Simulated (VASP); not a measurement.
Ga2SbP:

```
CELL_PARAMETERS angstrom
4.13573 0.00000 0.00000
-2.06786 3.58164 0.00000
0.00000 0.00000 6.82484
ATOMIC_POSITIONS crystal
P 0.66667 0.33333 0.00031
Sb 0.33333 0.66667 0.49705
Ga 0.66667 0.33333 0.64996
Ga 0.33333 0.66667 0.10268
```

| Quantity | Value |
| --- | --- |
| Program | VASP 6.6.1 |
| Task | relaxation of cell and atoms |
| Functional | r2SCAN |
| Potentials or basis | VASP PAW PBE potentials, release 64 (P, Sb, Ga_d) |
| Cutoff | 550 eV |
| k mesh | 6 × 6 × 4 |
| Occupations | fermi-dirac, width 0.02 eV |
| Spin | no spin polarisation |

At the start: pressure -2.1 GPa; volume 25.27 Å³/atom.

How do energy, volume and symmetry change on relaxing?

Over 10 steps the energy falls by 6.2 meV/atom and the volume is 24.43 Å³/atom (-3.3 %); space group P3m1 (No. 156, to 0.05 Å).

The path:
```
step  energy change (eV)  largest force (eV/Å)  pressure (GPa)  volume (Å³)
   1              0.0000                0.1048           -2.10       101.09
   2             -0.0202                0.0691            1.00        96.32
   3             -0.0242                0.0776            0.05        97.65
   4             -0.0242                0.0779            0.00        97.71
   5             -0.0245                0.0477            0.00        97.72
   6             -0.0247                0.0284            0.00        97.73
   7             -0.0247                0.0109            0.01        97.73
   8             -0.0247                0.0068            0.00        97.73
   9             -0.0247                0.0069            0.00        97.73
  10             -0.0247                0.0021           -0.01        97.74
```

Final structure:
```
CELL_PARAMETERS angstrom
4.08685 0.00000 0.00000
-2.04343 3.53932 0.00000
0.00000 0.00000 6.75714
ATOMIC_POSITIONS crystal
P 0.66667 0.33333 0.99929
Sb 0.33333 0.66667 0.49743
Ga 0.66667 0.33333 0.64892
Ga 0.33333 0.66667 0.10436
```

Caveat: the PAW data sets were made with another functional, which shifts forces and pressure a little.

Cost: the r2SCAN cell relaxation behind this (4 atoms in its input) needed 18 min on one MPI rank of Intel Xeon 6975P-C. The command was `mpirun -np 1 vasp_std > vasp.out`. The host was shared with other jobs.
